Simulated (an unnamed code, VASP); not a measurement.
**SrC4 in VASP and in the unnamed code**

INCAR

```
SYSTEM = SrC4
PREC = Accurate ; ENCUT = 1300
EDIFF = 1E-6 ; ISMEAR = 0
SIGMA = 0.1 ; LREAL = .FALSE.
LASPH = .TRUE. ; NELM = 120
ALGO = Normal ; ISIF = 2
LWAVE = .FALSE. ; LCHARG = .FALSE.
GGA = PE ; NBANDS = 21
GGA_COMPAT = .FALSE.
```

The input KPOINTS:

```
Automatic mesh
0
G
  4 4 4
  0 0 0
```

Contents of POSCAR:

```
SrC4
1.0
    4.8620591500     -2.4971961800      0.0000000000
    4.8620591500      2.4971961800      0.0000000000
   -2.5040552600      0.0000000000      4.4820329100
Sr C
1 4
Direct
    0.9995999900      0.0004000100      0.5000000000
    0.3371550100      0.9202280100      0.4296149900
    0.9055900000      0.3217550000      0.8197820200
    0.0797719900      0.6628449900      0.5703850100
    0.6782450000      0.0944100000      0.1802179800
```

Input for the unnamed code:

```yaml
crystal:
  lattice:
    - [4.86205915, -2.49719618, 0.0]
    - [4.86205915, 2.49719618, 0.0]
    - [-2.50405526, 0.0, 4.48203291]
  atoms:
    - { symbol: Sr, position: [0.99959999, 0.00040001, 0.5] }
    - { symbol: C, position: [0.33715501, 0.92022801, 0.42961499] }
    - { symbol: C, position: [0.90559, 0.321755, 0.81978202] }
    - { symbol: C, position: [0.07977199, 0.66284499, 0.57038501] }
    - { symbol: C, position: [0.678245, 0.09441, 0.18021798] }
basis:
  ecutwfc: 420
kpoints:
  mp_grid: { grid: [4, 4, 4] }
hamiltonian:
  xc: pbe
scf:
  occupations: { method: gaussian, width: 0.1 }
  lower_state_search: "off"
output:
  forces: true
  stress: true
  eigenvalues: true
```

Change from the starting cell: species swapped into the OsO4 type (C2, No. 5).

Alike in both runs: task single point; functional PBE; k mesh 4 × 4 × 4; occupations gaussian, width 0.1 eV; no spin polarisation.

```csv
,VASP,unnamed code
version,VASP 6.6.1,unnamed code
potentials or method,"VASP PAW PBE potentials, release 64 (Sr_sv, C_h)","scalar-relativistic, plane waves, PAW"
plane-wave cutoff (eV),1300,420
valence electrons in the cell,26,26
```

|  | VASP | unnamed code | unnamed code less VASP |
| --- | --- | --- | --- |
| gap on the k mesh at the Fermi level (eV) | 0.15 | 0.11 | -0.036 |
| least direct gap on the mesh (eV) | 0.15 | 0.11 | -0.036 |
| pressure (GPa) | 12.2 | 10.9 | -1.30 |
| traceless stress, the component that is largest in VASP (GPa) | -0.40 | -0.42 | -0.018 |
| rms of the force components (eV/Å) | 1.802 | 1.623 | -0.1790 |

Atom by atom the forces differ by 0.179 eV/Å (rms over components). The functional is the same, so the differences come from potentials, cutoffs and numerics.

Time and hardware:

|  | VASP | unnamed code |
| --- | --- | --- |
| wall time | not given | 6 s |
| run on | 1 core | 1 thread |
| processor | Intel Xeon Platinum 8375C (Ice Lake) | Arm Neoverse V1 |
| launch command | `mpirun -np 1 vasp_std > vasp.out` | `dft run input.yaml --threads 1 --pin off --max-ram 2560MiB --backend cpu --events-out ev --progress --plain --runs-dir out` |

Each time is that of a single run on a shared host, so it is rough. A run may also have computed things that aren't shown. The unnamed code was a development build.
